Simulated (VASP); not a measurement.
Here is a VASP 6.6.1 calculation.

Contents of INCAR:

```
PREC = Accurate ; ENCUT = 520
EDIFF = 1E-6 ; ISMEAR = -1
SIGMA = 0.05 ; LREAL = False
LASPH = True ; NELM = 150
ALGO = Normal ; ISIF = 2
LWAVE = False ; LCHARG = False
ISPIN = 2 ; MAGMOM = 0.5 -0.5
LORBIT = 11 ; LMAXMIX = 4
NBANDS = 21
```

KPOINTS

```
Automatic mesh
0
Gamma
  15 15 8
```

POSCAR

```
Pd
1.0
    2.5780448168      0.0000000000      0.0000000000
   -1.2890224084      2.2326523034      0.0000000000
    0.0000000000      0.0000000000      4.3451778542
Pd
2
Direct
    0.3333333333      0.6666666667      0.2500000000
    0.6666666667      0.3333333333      0.7500000000
```

Potentials or basis: VASP PAW LDA potentials, release 64 (Pd).

Run with:

```console
$ cat potpaw_LDA.64/Pd/POTCAR > POTCAR
$ mpirun -np 1 vasp_std > vasp.out
```

Problem. Estimate the pressure.

Solution. 40.9 GPa.

Problem. What does it give for the net moment?

Solution. 0.00 μB per cell.

Stress tensor (GPa, compression positive):
```
41.83  0.00  0.00
 0.00 41.83  0.00
 0.00  0.00 39.06
```

Caveat: the cell stands under pressure.

Cost: the LDA single point behind this (2 atoms in its input) needed 58 s on one MPI rank of Intel Xeon Platinum 8488C (Sapphire Rapids). The host was shared with other jobs.
